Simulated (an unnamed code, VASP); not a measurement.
Two plane-wave programs on Ta

File INCAR:

```
SYSTEM = Ta
  PREC = Accurate
  ENCUT = 520
  EDIFF = 1E-7
  ISMEAR = 0
  SIGMA = 0.15
  LREAL = .FALSE.
  LASPH = .TRUE.
  NELM = 60
  ALGO = Normal
  ISIF = 2
  LWAVE = .FALSE.
  LCHARG = .FALSE.
  GGA = PS
  NBANDS = 12
```

KPOINTS

```
Automatic mesh
0
G
  20 20 20
  0 0 0
```

POSCAR

```
Ta
1.0
   -1.6512800000      1.6512800000      1.5191776000
    1.6512800000     -1.6512800000      1.5191776000
    1.6512800000      1.6512800000     -1.5191776000
Ta
1
Direct
    0.0000000000      0.0000000000      0.0000000000
```

Input for the unnamed code:

```yaml
crystal:
  lattice:
    - [-1.65128, 1.65128, 1.5191776]
    - [1.65128, -1.65128, 1.5191776]
    - [1.65128, 1.65128, -1.5191776]
  atoms:
    - { symbol: Ta, position: [0.0, 0.0, 0.0] }
basis:
  ecutwfc: 420
kpoints:
  mp_grid: { grid: [20, 20, 20] }
hamiltonian:
  xc: pbesol
scf:
  occupations: { method: gaussian, width: 0.15 }
output:
  forces: true
  stress: true
  eigenvalues: true
```

Change from the starting cell: strain +0.000 along x and y, -0.080 along z, atoms carried along.

Alike in both runs: task single point; functional PBEsol; k mesh 20 × 20 × 20; occupations gaussian, width 0.15 eV; no spin polarisation.

|  | VASP | unnamed code |
| --- | --- | --- |
| version | VASP 6.6.1 | unnamed code |
| potentials or method | VASP PAW PBE potentials, release 64 (Ta_pv) | scalar-relativistic, plane waves, PAW |
| plane-wave cutoff (eV) | 520 | 420 |
| valence electrons in the cell | 11 | 13 |

The unnamed code gave:

```
gap on the k mesh at the Fermi level (eV)                     : none
pressure (GPa)                                                : 15.5
traceless stress, the component that is largest in VASP (GPa) : 6.02
```

**Question.** Estimate VASP's values.

**Answer.** gap on the k mesh at the Fermi level (eV): none; pressure (GPa): 15.9; traceless stress, the component that is largest in VASP (GPa): 5.99.

VASP's potentials were made for PBE, not for PBEsol. A gap of «none» marks a metal or a gap that the smearing closes. The functional is the same, so the differences come from potentials, cutoffs and numerics. VASP's potentials hold 11 valence electrons a cell and the unnamed code's 13, so a difference there can come from the potentials and not from the codes.

Neither program's run includes spin-orbit coupling.

Time and hardware:

- unnamed code: 12 s of wall time on 1 thread of an Intel Xeon at 2.5 GHz (Skylake/Cascade Lake), started by `dft run input.yaml --threads 1 --pin off --max-ram 2560MiB --backend cpu --events-out ev --progress --plain --runs-dir out`.

Each run was timed once on a shared host, so it is rough. A run may also have computed things that aren't shown. The unnamed code was a development build.
